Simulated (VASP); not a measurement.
# Ga2AsP (Pmn2_1) in VASP: notebook

Runs on Ga2AsP. Level: PBE. Tasks: single point.

All numbers are computed with VASP 6.6.1; they aren't measurements. Logs are shortened: lines on timing, memory, paths and dates and some standing lists are left out, and cuts for length are marked.

## (1) The cell of the first run

The structure is orthorhombic, space group Pmn2_1 (No. 31). Conventional cell: a = 4.063 Å, b = 7.879 Å, c = 5.746 Å, α = 90.00°, β = 90.00°, γ = 90.00°. Within 3.2 Å of Ga (site symmetry m) lie 3 P at 2.41 to 2.45 Å and 1 As at 2.50 Å. Ga (site symmetry m) has 1 P at 2.40 Å and 3 As at 2.49 to 2.50 Å within 3.2 Å. P (site symmetry m) has 4 Ga at 2.40 to 2.45 Å within 3.2 Å. As (site symmetry m) has 4 Ga at 2.49 to 2.50 Å within 3.3 Å.

## (2) Single point, PBE

INCAR reads:

```
PREC = Accurate
ENCUT = 400
EDIFF = 1E-6
ISMEAR = 0
SIGMA = 0.03
LREAL = F
LASPH = T
NELM = 120
ALGO = Normal
ISIF = 2
LWAVE = F
LCHARG = F
GGA = PE
NBANDS = 46
GGA_COMPAT = F
```

KPOINTS reads:

```
regular mesh
0
Gamma
  6 6 4
```

POSCAR reads:

```
Ga2AsP
1.0
    4.0629736022      0.0000000000      0.0000000000
    0.0000000000      5.7459123564      0.0000000000
    0.0000000000      0.0000000000      7.8791965064
Ga P As
4 2 2
Direct
    0.0000000000      0.0100962465      0.0033343328
    0.5000000000      0.5100962465      0.2396879892
    0.0000000000     -0.0068478509      0.4891956323
    0.5000000000      0.4931521491      0.7538266897
    0.5000000000      0.2487263220      0.0007949416
    0.0000000000      0.7487263220      0.2422273804
    0.5000000000      0.2480252824      0.4928217327
    0.0000000000      0.7480252824      0.7502005893
```

Potentials or basis: VASP PAW PBE potentials, release 64 (Ga_d, P, As).

Started as:

```sh
cat potpaw_PBE.64/Ga_d/POTCAR potpaw_PBE.64/P/POTCAR potpaw_PBE.64/As/POTCAR > POTCAR
mpirun -np 1 vasp_std > vasp.out
```

OUTCAR:

```text
PREC = Accurate
   ENCUT = 400
   EDIFF = 1E-6
   ISMEAR = 0
   LREAL = F
   LASPH = T
   NELM = 120
   ISIF = 2
   GGA = PE

 ion  position               nearest neighbor table
   1  0.000  0.010  0.003-   6 2.41   5 2.45   5 2.45   8 2.50
   2  0.500  0.510  0.240-   5 2.41   6 2.45   6 2.45   7 2.50
   3  0.000  0.993  0.489-   6 2.40   8 2.49   7 2.50   7 2.50
   4  0.500  0.493  0.754-   5 2.40   7 2.49   8 2.50   8 2.50
   5  0.500  0.249  0.001-   4 2.40   2 2.41   1 2.45   1 2.45
   6  0.000  0.749  0.242-   3 2.40   1 2.41   2 2.45   2 2.45
   7  0.500  0.248  0.493-   4 2.49   2 2.50   3 2.50   3 2.50
   8  0.000  0.748  0.750-   3 2.49   1 2.50   4 2.50   4 2.50

  LATTYP: Found a simple orthorhombic cell.
 ALAT       =     4.0629736022
 B/A-ratio  =     1.4142135586
 C/A-ratio  =     1.9392684467

  Lattice vectors:

 A1 = (   4.0629736022,   0.0000000000,   0.0000000000)
 A2 = (   0.0000000000,   5.7459123564,   0.0000000000)
 A3 = (   0.0000000000,   0.0000000000,   7.8791965064)

Analysis of symmetry for initial positions (statically):
=====================================================================
 Subroutine PRICEL returns:
 Original cell was already a primitive cell.

 Routine SETGRP: Setting up the symmetry group for a
 simple orthorhombic supercell.

 Subroutine GETGRP returns: Found  4 space group operations
 (whereof  2 operations were pure point group operations)
 out of a pool of  8 trial point group operations.

The static configuration has the point symmetry C_1h.
 The point group associated with its full space group is C_2v.

Analysis of symmetry for dynamics (positions and initial velocities):
=====================================================================
 Subroutine PRICEL returns:
 Original cell was already a primitive cell.

 Routine SETGRP: Setting up the symmetry group for a
 simple orthorhombic supercell.

 Subroutine GETGRP returns: Found  4 space group operations
 (whereof  2 operations were pure point group operations)
 out of a pool of  8 trial point group operations.

The dynamic configuration has the point symmetry C_1h.
 The point group associated with its full space group is C_2v.

 Subroutine INISYM returns: Found  4 space group operations
 (whereof  2 operations are pure point group operations),
 and found     1 'primitive' translations

----------------------------------------------------------------------------------------

                                     Primitive cell

  volume of cell :     183.9437

  direct lattice vectors                    reciprocal lattice vectors
     4.062973602  0.000000000  0.000000000     0.246125153  0.000000000  0.000000000
     0.000000000  5.745912356  0.000000000     0.000000000  0.174036765  0.000000000
     0.000000000  0.000000000  7.879196506     0.000000000  0.000000000  0.126916494

  length of vectors
     4.062973602  5.745912356  7.879196506     0.246125153  0.174036765  0.126916494

  position of ions in fractional coordinates (direct lattice)
     0.000000000  0.010096246  0.003334333
     0.500000000  0.510096246  0.239687989
     0.000000000  0.993152149  0.489195632
     0.500000000  0.493152149  0.753826690
     0.500000000  0.248726322  0.000794942
     0.000000000  0.748726322  0.242227380
     0.500000000  0.248025282  0.492821733
     0.000000000  0.748025282  0.750200589

  ion indices of the primitive-cell ions
   primitive index   ion index
                 1           1
                 2           2
                 3           3
                 4           4
                 5           5
                 6           6
                 7           7
                 8           8

----------------------------------------------------------------------------------------

 KPOINTS: regular mesh

Automatic generation of k-mesh.
 Grid dimensions read from file:
 generate k-points for:    6    6    4

 Generating k-lattice:

  Cartesian coordinates                     Fractional coordinates (reciprocal lattice)
     0.041020859  0.000000000  0.000000000     0.166666667  0.000000000  0.000000000
     0.000000000  0.029006128  0.000000000     0.000000000  0.166666667  0.000000000
     0.000000000  0.000000000  0.031729124     0.000000000  0.000000000  0.250000000

  Length of vectors
     0.041020859  0.029006128  0.031729124

  Shift w.r.t. Gamma in fractional coordinates (k-lattice)
     0.000000000  0.000000000  0.000000000

 Subroutine IBZKPT returns following result:
 ===========================================

 Found     48 irreducible k-points:

 Following reciprocal coordinates:
            Coordinates               Weight
  0.000000  0.000000  0.000000      1.000000
  0.166667  0.000000  0.000000      2.000000
  0.333333  0.000000  0.000000      2.000000
  0.500000  0.000000  0.000000      1.000000
  0.000000  0.166667  0.000000      2.000000
  0.166667  0.166667  0.000000      4.000000
[... 16 lines left out ...]
  0.333333  0.166667  0.250000      8.000000
  0.500000  0.166667  0.250000      4.000000
 [... further k-points ...]
   k-points           NKPTS =     48   k-points in BZ     NKDIM =     48   number of bands    NBANDS=     46
   number of dos      NEDOS =    301   number of ions     NIONS =      8
   total plane-waves  NPLWV =  60480
   dimension x,y,z NGX =    28 NGY =   40 NGZ =   54
   dimension x,y,z NGXF=    56 NGYF=   80 NGZF=  108
   ions per type =               4   2   2
   NGX,Y,Z   is equivalent  to a cutoff of  11.46, 11.57, 11.39 a.u.
   NGXF,Y,Z  is equivalent  to a cutoff of  22.91, 23.15, 22.79 a.u.
 SYSTEM =  unknown system
   PREC   = accura    normal or accurate (medium, high low for compatibility)
   ISTART =      0    job   : 0-new  1-cont  2-samecut
   ICHARG =      2    charge: 1-file 2-atom 10-const
   ISPIN  =      1    spin polarized calculation?
   LNONCOLLINEAR =      F non collinear calculations
   LSORBIT =      F    spin-orbit coupling
   LASPH  =      T    aspherical Exc in radial PAW
   ENCUT  =  400.0 eV  29.40 Ry    5.42 a.u.   6.63  9.37 12.85*2*pi/ulx,y,z
   NELM   =    120;   NELMIN=  2; NELMDL= -5     # of ELM steps
   EDIFF  = 0.1E-05   stopping-criterion for ELM
   LREAL  =      F    real-space projection
   EDIFFG = 0.1E-04   stopping-criterion for IOM
   NSW    =      0    number of steps for IOM
   IBRION =     -1    ionic relax: 0-MD 1-quasi-New 2-CG
   NFREE  =      0    steps in history (QN), initial steepest desc. (CG)
   ISIF   =      2    stress and relaxation
   ISYM   =      2    0-nonsym 1-usesym 2-fastsym
   POTIM  = 0.5000    time-step for ionic-motion
   TEBEG  =    0.0;   TEEND  =   0.0 temperature during run
   PSTRESS=    0.0 pullay stress
   NELECT =      72.0000    total number of electrons
   NUPDOWN=      -1.0000    fix difference up-down
   EMIN   =  10.00;   EMAX   =-10.00  energy-range for DOS
   EFERMI =   0.00;   METHOD = LEGACY
   ISMEAR =     0;   SIGMA  =   0.03  broadening in eV -4-tet -1-fermi 0-gaus
   EFERMI_NEDOS =   21; number of points for ismear=-14 and -15
   IALGO  =     38    algorithm
   IMIX   =      4    mixing-type and parameters
     AMIX     =   0.40;   BMIX     =  1.00
     AMIX_MAG =   1.60;   BMIX_MAG =  1.00
  volume/ion in A,a.u.               =      22.99       155.16
  Fermi-wavevector in a.u.,A,eV,Ry     =   1.197542  2.263026 19.512202  1.434106
  Thomas-Fermi vector in A             =   2.333454
   LORBIT       =      0    0 simple, 1 ext, 2 COOP (PROOUT), +10 PAW based schemes
   GGA     = PE    functional components
   LHFCALC =     F    Hartree Fock is set to
   AEXX    =    0.0000 exact exchange contribution
   IVDW    =     0    specifies the selected vdW correction
   LEPSILON=     F    determine dielectric tensor
   LRPA    =     F    only Hartree local field effects (RPA)
 non-spin polarized calculation
 Gauss-broadening in eV      SIGMA  =   0.03
  energy-cutoff  :      400.00
  volume of cell :      183.94
 maximum number of plane-waves:      3363
 NGX is ok and might be reduce to    28
   NGX = 13   NGY = 19   NGZ = 25

 number of electron      72.0000031 magnetization

 Free energy of the ion-electron system (eV)
  ---------------------------------------------------
  ext. energy  EPLUGINS =         0.00000000
  ---------------------------------------------------
  free energy    TOTEN  =       -34.66010451 eV

  energy without entropy =      -34.66010451  energy(sigma->0) =      -34.66010451

 E-fermi :   3.8707     XC(G=0):  -9.3890

 val. band max:        3.7288026150   @ k =   0.0000   0.0000   0.0000
 cond. band min:       4.1781793197   @ k =   0.0000   0.0000   0.0000
 fundamental gap:      0.4493767047
 Fermi energy:         3.8706942956

 k-point     1 :       0.0000    0.0000    0.0000
  band No.  band energies     occupation
      1     -11.0832      2.00000
      2     -11.0538      2.00000
      3     -11.0453      2.00000
      4     -11.0043      2.00000
      5     -11.0027      2.00000
      6     -10.9785      2.00000
[... 38 lines left out ...]
     45       8.9518      0.00000
     46       8.9733      0.00000

 k-point     2 :       0.1667    0.0000    0.0000
  band No.  band energies     occupation
      1     -11.0799      2.00000
      2     -11.0606      2.00000
      3     -11.0481      2.00000
      4     -11.0090      2.00000
      5     -10.9968      2.00000
      6     -10.9821      2.00000
[... 38 lines left out ...]
     45       7.7915      0.00000
     46       8.1450      0.00000

 k-point     3 :       0.3333    0.0000    0.0000
  band No.  band energies     occupation
      1     -11.0802      2.00000
      2     -11.0747      2.00000
      3     -11.0455      2.00000
      4     -11.0190      2.00000
      5     -10.9888      2.00000
      6     -10.9830      2.00000
[... 38 lines left out ...]
     45       8.9969      0.00000
     46       9.1040      0.00000

 k-point     4 :       0.5000    0.0000    0.0000
  band No.  band energies     occupation
      1     -11.0825      2.00000
      2     -11.0825      2.00000
      3     -11.0337      2.00000
      4     -11.0337      2.00000
      5     -10.9839      2.00000
      6     -10.9839      2.00000
[... 920 lines left out ...]
     45       8.4205      0.00000
     46       8.7498      0.00000

 k-point    23 :       0.3333    0.1667    0.2500
  band No.  band energies     occupation
      1     -11.0768      2.00000
      2     -11.0712      2.00000
      3     -11.0410      2.00000
      4     -11.0241      2.00000
      5     -10.9897      2.00000
      6     -10.9842      2.00000
[... 38 lines left out ...]
     45       9.1897      0.00000
     46       9.4881      0.00000

 k-point    24 :       0.5000    0.1667    0.2500
  band No.  band energies     occupation
      1     -11.0783      2.00000
      2     -11.0782      2.00000
      3     -11.0349      2.00000
      4     -11.0348      2.00000
      5     -10.9850      2.00000
      6     -10.9847      2.00000
[... 38 lines left out ...]
     45       9.3141      0.00000
     46       9.3362      0.00000

 [... further k-points ...]

------------------------ aborting loop because EDIFF is reached ----------------------------------------

  FORCE on cell =-STRESS in cart. coord.  units (eV):
  Direction    XX          YY          ZZ          XY          YZ          ZX
  --------------------------------------------------------------------------------------
  -------------------------------------------------------------------------------------
  Total       -4.0580795     -3.4708923     -0.1497722      0.0000000      0.0000000      0.0000000
  in kB      -35.3464830    -30.2319938     -1.3045386      0.0000000      0.0000000      0.0000000
  external PRESSURE =     -22.2943385 kB  Pullay stress =       0.0000000 kB

 VOLUME and BASIS-vectors are now :
 -----------------------------------------------------------------------------
  energy-cutoff  :      400.00
  volume of cell :      183.94
      direct lattice vectors                 reciprocal lattice vectors
     4.062973602  0.000000000  0.000000000     0.246125153  0.000000000  0.000000000
     0.000000000  5.745912356  0.000000000     0.000000000  0.174036765  0.000000000
     0.000000000  0.000000000  7.879196506     0.000000000  0.000000000  0.126916494

 POSITION                                       TOTAL-FORCE (eV/Angst)
 -----------------------------------------------------------------------------------
      0.00000      0.05801      0.02627         0.000000      0.003479      0.008530
      2.03149      2.93097      1.88855         0.000000      0.003479     -0.008530
      0.00000      5.70657      3.85447         0.000000     -0.005910     -0.009394
      2.03149      2.83361      5.93955         0.000000     -0.005910      0.009394
      2.03149      1.42916      0.00626         0.000000      0.003930      0.004400
      0.00000      4.30212      1.90856         0.000000      0.003930     -0.004400
      2.03149      1.42513      3.88304         0.000000     -0.001499     -0.004378
      0.00000      4.29809      5.91098         0.000000     -0.001499      0.004378
 -----------------------------------------------------------------------------------
    total drift:                                0.000000      0.001102     -0.000019

  FREE ENERGIE OF THE ION-ELECTRON SYSTEM (eV)
  ---------------------------------------------------
  free  energy   TOTEN  =       -34.6601045113 eV

  energy  without entropy=      -34.6601045113  energy(sigma->0) =      -34.66010451
```

Run time: 6.2 min. Hardware: 1 thread of Oxide Virtual Turin-like, shared host; peak memory 0.34 GiB.

What came out:

```yaml
Free_energy: -34.6601 eV
Pressure: -2.2 GPa
Largest_force: 0.011 eV/Å
Band_gap_on_the_k_mesh: 0.45 eV
```

Forces in eV/Å, atoms in the order of the input:
```
Ga   0.000  0.003  0.009
Ga   0.000  0.003 -0.009
Ga   0.000 -0.006 -0.009
Ga   0.000 -0.006  0.009
P    0.000  0.004  0.004
P    0.000  0.004 -0.004
As   0.000 -0.001 -0.004
As   0.000 -0.001  0.004
```

Stress tensor (GPa, compression positive):
```
-3.53  0.00  0.00
 0.00 -3.02  0.00
 0.00  0.00 -0.13
```

Levels at points of the mesh, in eV from the valence-band top:
```tsv
k point	band 34	band 35	band 36	band 37	band 38	band 39
(0.00, 0.00, 0.00)	-0.21	-0.13	0.00	0.45	1.40	1.90
(0.50, 0.00, 0.00)	-2.56	-1.03	-1.03	1.51	1.51	1.60
(0.00, 0.50, 0.00)	-1.18	-1.08	-1.08	0.84	0.84	2.06
(0.50, 0.50, 0.00)	-1.19	-0.98	-0.98	1.11	1.11	4.08
(0.00, 0.00, 0.50)	-1.25	-0.61	-0.18	1.63	1.85	2.05
(0.50, 0.00, 0.50)	-2.43	-2.28	-2.28	2.54	2.54	2.65
(0.00, 0.50, 0.50)	-1.68	-1.22	-1.22	1.95	1.95	2.16
(0.50, 0.50, 0.50)	-1.97	-1.74	-1.74	2.70	2.70	2.97
```

Caveat: semilocal functionals underestimate gaps, and a narrow one can read as zero. A k mesh can miss the band edges.

## (3) Single point, PBE

INCAR reads:

```
SYSTEM = Ga2AsP
PREC     = Accurate       ! precision mode
ENCUT    = 400            ! plane-wave cutoff, eV
EDIFF    = 1E-6           ! SCF threshold, eV
ISMEAR   = 0              ! smearing method
SIGMA    = 0.03           ! smearing width, eV
LREAL    = .False.        ! projectors in reciprocal space
LASPH    = .True.         ! aspherical terms in the spheres
NELM     = 120            ! most SCF steps
ALGO     = Normal         ! electronic algorithm
ISIF     = 2              ! what is computed and relaxed
LWAVE    = .False.        ! write WAVECAR
LCHARG   = .False.        ! write CHGCAR
GGA      = PE             ! functional
NBANDS   = 46             ! bands
GGA_COMPAT= .False.
```

KPOINTS reads:

```
regular mesh
0
Gamma
  6 6 4
  0 0 0
```

POSCAR reads:

```
Ga2AsP
1.0
    4.0629736022      0.0000000000      0.0000000000
    0.0000000000      5.7459123564      0.0000000000
    0.0000000000      0.0000000000      7.8728060555
Ga P As
4 2 2
Direct
    0.0000000000      0.0000000000      0.0000000000
    0.5000000000      0.5000000000      0.2430223220
    0.0000000000      0.0000000000      0.4924949987
    0.5000000000      0.5000000000      0.7505273233
    0.5000000000      0.2500000000      0.0000000000
    0.0000000000      0.7500000000      0.2430223220
    0.5000000000      0.2500000000      0.4924949987
    0.0000000000      0.7500000000      0.7505273233
```

Potentials or basis: VASP PAW PBE potentials, release 64 (Ga_d, P, As).

Started as:

```sh
cat potpaw_PBE.64/Ga_d/POTCAR potpaw_PBE.64/P/POTCAR potpaw_PBE.64/As/POTCAR > POTCAR
mpirun -np 1 vasp_std > vasp.out
```

It took 6.4 min on 1 thread of Oxide Virtual Turin-like, shared host; peak memory 0.34 GiB.

Results (log left out):

```yaml
Free_energy: -34.5956 eV
Pressure: -2.0 GPa
Largest_force: 0.696 eV/Å
Band_gap_on_the_k_mesh: 0.52 eV
```

Forces on the atoms (eV/Å):
```
Ga   0.000  0.598  0.355
Ga   0.000  0.598 -0.355
Ga   0.000 -0.284 -0.265
Ga   0.000 -0.284  0.265
P    0.000 -0.223 -0.223
P    0.000 -0.223  0.223
As   0.000 -0.091  0.320
As   0.000 -0.091 -0.320
```

Stress tensor (GPa, compression positive):
```
-3.65  0.00  0.00
 0.00 -2.82  0.00
 0.00  0.00  0.47
```

Levels at points of the mesh, in eV from the valence-band top:
```tsv
k point	band 33	band 34	band 35	band 36	band 37	band 38	band 39	band 40
(0.00, 0.00, 0.00)	-1.16	-0.16	-0.09	0.00	0.51	1.55	1.94	2.62
(0.50, 0.00, 0.00)	-2.54	-2.54	-1.03	-1.03	1.58	1.58	1.65	1.65
(0.00, 0.50, 0.00)	-1.22	-1.22	-1.09	-1.09	0.93	0.93	2.13	2.13
(0.50, 0.50, 0.00)	-1.11	-1.11	-0.97	-0.97	1.15	1.15	4.13	4.13
(0.00, 0.00, 0.50)	-1.32	-1.25	-0.38	-0.24	1.91	2.02	2.03	2.03
(0.50, 0.00, 0.50)	-2.39	-2.39	-2.31	-2.31	2.65	2.65	2.68	2.68
(0.00, 0.50, 0.50)	-1.49	-1.49	-1.33	-1.33	2.08	2.08	2.21	2.21
(0.50, 0.50, 0.50)	-1.81	-1.81	-1.76	-1.76	2.79	2.79	2.93	2.93
```

Caveat: semilocal functionals underestimate gaps, and a narrow one can read as zero. A k mesh can miss the band edges.
